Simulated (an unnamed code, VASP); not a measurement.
**PtW3 in VASP and in the unnamed code**

```xyz
4
Lattice="3.9540 0.0000 0.0000 0.0000 3.9540 0.0000 0.0000 0.0000 3.9540" Properties=species:S:1:pos:R:3 pbc="T T T"
Pt    0.0000    0.0000    0.0000
W     0.0000    1.9770    1.9770
W     1.9770    0.0000    1.9770
W     1.9770    1.9770    0.0000
```

Alike in both runs: task single point; functional r2SCAN; k mesh 4 × 4 × 4; occupations gaussian, width 0.1 eV; no spin polarisation.

```csv
,VASP,unnamed code
version,VASP 6.6.1,unnamed code
potentials or method,"VASP PAW PBE potentials, release 64 (Pt_sv_GW, W_sv)","scalar-relativistic, plane waves, PAW"
plane-wave cutoff (eV),630,500
valence electrons in the cell,60,60
```

```csv
,VASP,unnamed code,unnamed code less VASP
gap on the k mesh at the Fermi level (eV),none,none,-
pressure (GPa),3.1,2.2,-0.95
```

VASP's potentials were made for PBE, not for r2SCAN. A gap of «none» marks a metal or a gap that the smearing closes.

The k mesh is coarse, so the values compare programs but aren't converged. Spin-orbit coupling is off throughout.

Run times:

|  | VASP | unnamed code |
| --- | --- | --- |
| wall time | not given | 3.8 s |
| run on | 1 core | 1 thread |
| processor | AMD EPYC 9R45 (Zen 5) | Arm Neoverse V2 |
| launch command | `mpirun -np 1 vasp_std > vasp.out` | `dft run input.yaml --threads 1 --pin off --max-ram 2560MiB --backend cpu --events-out ev --progress --plain --runs-dir out` |

Each run was timed once on a host shared with other jobs, which can slow it. A time includes anything else that the run computed. The unnamed code was a development build. These times show the scale of the cost.
